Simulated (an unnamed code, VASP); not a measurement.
## Mo in VASP and in the unnamed code

INCAR

```
PREC     = Accurate       # precision mode
ENCUT    = 520            # plane-wave cutoff, eV
EDIFF    = 1E-6           # SCF threshold, eV
ISMEAR   = -1             # smearing method
SIGMA    = 0.1            # smearing width, eV
LREAL    = False          # projectors in reciprocal space
LASPH    = True           # aspherical terms in the spheres
NELM     = 100            # most SCF steps
ALGO     = Normal         # electronic algorithm
ISIF     = 2              # what is computed and relaxed
LWAVE    = False          # write WAVECAR
LCHARG   = False          # write CHGCAR
LDIPOL   = True         
IDIPOL   = 3            
DIPOL    = 0.5 0.5 0.500
GGA      = PE             # functional
NBANDS   = 43             # bands
```

The input KPOINTS:

```
Automatic mesh
0
Gamma
  13 13 1
```

POSCAR

```
Mo
1.0
    2.7373676766      0.0000000000      0.0000000000
   -0.9124558922      2.5808149956      0.0000000000
    0.0000000000      0.0000000000     24.9402000000
Mo
5
Direct
    0.0000000000      0.0000000000      0.3207671674
    0.5000000000      0.5000000000      0.4103835834
    0.0000000000      0.0000000000      0.5000000000
    0.5000000000      0.5000000000      0.5896164166
    0.0000000000      0.0000000000      0.6792328326
```

Input for the unnamed code:

```yaml
crystal:
  lattice:
    - [2.7373676766, 0.0, 0.0]
    - [-0.9124558922, 2.5808149956, 0.0]
    - [0.0, 0.0, 24.9402]
  atoms:
    - { symbol: Mo, position: [0.0, 0.0, 0.3207671674] }
    - { symbol: Mo, position: [0.5, 0.5, 0.4103835834] }
    - { symbol: Mo, position: [0.0, 0.0, 0.5] }
    - { symbol: Mo, position: [0.5, 0.5, 0.5896164166] }
    - { symbol: Mo, position: [0.0, 0.0, 0.6792328326] }
kpoints:
  mp_grid: { grid: [13, 13, 1] }
scf:
  occupations: { method: fermi_dirac, width: 0.1 }
hamiltonian:
  xc: pbe
  pseudopotentials: { kind: paw }
output:
  forces: true
  stress: true
  eigenvalues: true
  populations: true
efield:
  axis: 3
  amplitude: 0
  dipole_correction: true
```

Alike in both runs: task single point; functional PBE; k mesh 13 × 13 × 1; occupations fermi-dirac, width 0.1 eV; no spin polarisation.

|  | VASP | unnamed code |
| --- | --- | --- |
| version | VASP 6.6.1 | unnamed code |
| potentials or method | VASP PAW PBE potentials, release 64 (Mo_sv) | PAW with the unnamed code's default frozen-core files, scalar-relativistic |
| plane-wave cutoff (eV) | 520 | 420 |
| valence electrons in the cell | 70 | 70 |

The unnamed code gave:

| Property | Result |
| --- | --- |
| rms of the force components (eV/Å) | 0.324 |

Task: Which values does VASP return?

Result: rms of the force components (eV/Å): 0.319.

Atom by atom the forces differ by 0.008 eV/Å (rms over components). With one functional, cell and mesh, what is left measures potentials, basis and numerics.

Run times:

- unnamed code: 17 s of wall time on 2 threads of an Intel Xeon Platinum 8488C (Sapphire Rapids), started by `dft run input.yaml --threads 2 --pin off --max-ram 4096MiB --backend cpu --events-out ev --progress --plain --runs-dir out`.

Each run was timed once on a host shared with other jobs, which can slow it. A time includes anything else that the run computed. The unnamed code was a development build. These times show the scale of the cost.
